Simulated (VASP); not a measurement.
**Si2B3: single point with PBE**

The system is Si2B3.

```xyz
5
Lattice="3.0403 -1.5685 0.0176 3.0403 1.5685 0.0176 -0.8806 0.0000 5.5356" Properties=species:S:1:pos:R:3 pbc="T T T"
Si    0.1182    0.0000    1.8304
Si    4.6973    0.0000    4.3935
B     0.4506    0.0000    5.2653
B     4.5073    0.0000    0.6790
B     4.1443    0.0000    2.4570
```

The cell was generated, and may not be a known phase.

```json
{"Program": "VASP 6.6.1", "Task": "single point", "Functional": "PBE", "Potentials or basis": "VASP PAW PBE potentials, release 64 (Si, B)", "Cutoff": "500 eV", "k mesh": "12 × 12 × 6", "Occupations": "gaussian, width 0.1 eV", "Spin": "no spin polarisation"}
```

| Item | Value |
| --- | --- |
| Pressure | 0.0 GPa |
| Largest force | 0.010 eV/Å |
| Band gap on the k mesh | zero (an odd number of electrons rules out a gap without spin polarisation) |

Forces on the atoms (eV/Å):
```
Si   0.002  0.000 -0.001
Si  -0.009  0.000  0.004
B    0.001  0.000 -0.006
B    0.005  0.000 -0.004
B    0.002  0.000  0.007
```

Stress tensor (GPa, compression positive):
```
-0.08  0.00  0.02
 0.00  0.02  0.00
 0.02  0.00 -0.06
```

Levels at points of the mesh, in eV from the Fermi level:
```csv
k point,band 6,band 7,band 8,band 9,band 10,band 11,band 12,band 13
"(0.00, 0.00, 0.00)",-1.20,-0.10,0.52,0.59,2.51,4.13,4.22,4.53
"(0.50, 0.00, 0.00)",-4.40,-4.04,-2.79,-0.67,1.49,3.26,4.10,5.58
"(0.50, 0.50, 0.00)",-4.16,-3.78,-0.40,0.59,1.78,3.49,4.25,5.82
"(0.00, 0.00, 0.50)",-2.22,-0.66,0.01,0.45,3.11,4.43,4.54,4.91
"(0.50, 0.00, 0.50)",-3.98,-3.05,-1.98,-0.82,0.50,1.40,3.24,4.35
"(0.50, 0.50, 0.50)",-3.50,-2.56,-1.34,-0.71,1.85,3.06,3.43,5.77
```

It took 80 s on 1 thread of Intel(R) Xeon(R) 6975P-C (Granite Rapids) (shared host), peak memory 0.28 GiB.

Caveat: an odd number of electrons without spin polarisation forces a metal; a magnetic or distorted state may lie lower.
